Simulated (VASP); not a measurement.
Here is a VASP 6.6.1 calculation.

INCAR

```
SYSTEM = HgTe
PREC = Accurate
ENCUT = 500
EDIFF = 1E-6
ISMEAR = -1
SIGMA = 0.05
LREAL = .FALSE.
LASPH = .TRUE.
NELM = 120
ALGO = Normal
ISIF = 2
LWAVE = .FALSE.
LCHARG = .FALSE.
GGA = PS
NBANDS = 16
GGA_COMPAT = .FALSE.
```

Contents of KPOINTS:

```
regular mesh
0
G
  3 3 3
  0 0 0
```

File POSCAR:

```
HgTe
1.0
   -3.0456030000      3.0456030000      1.5594100000
    3.0456030000     -3.0456030000      1.5594100000
    3.0456030000      3.0456030000     -1.5594100000
Hg Te
1 1
Direct
    0.7500000000      0.2500000000      0.5000000000
    0.0000000000      0.0000000000      0.0000000000
```

Potentials or basis: VASP PAW PBE potentials, release 64 (Hg, Te).

The run is started by

```bash
$ cat potpaw_PBE.64/Hg/POTCAR potpaw_PBE.64/Te/POTCAR > POTCAR
$ mpirun -np 1 vasp_std > vasp.out
```

Problem. Estimate the pressure.

Solution. -5.1 GPa.

Problem. Predict the band gap on the k mesh.

Solution. Zero (bands 9 and 10 overlap by 2.68 eV).

Stress tensor (GPa, compression positive):
```
-2.91  0.00  0.00
 0.00 -2.91  0.00
 0.00  0.00 -9.49
```

Caveat: the k points lie up to 0.75 Å⁻¹ apart, too coarse for converged energies and pressures of a metal; the PAW data sets were made with another functional, which shifts forces and pressure a little; spin-orbit coupling is left out, which moves the levels of the heavy elements.

The PBEsol single point behind this (2 atoms in its input) needed 23 s (wall time) on one MPI rank of Intel Xeon 8259CL. The host was shared, so the time is rough.
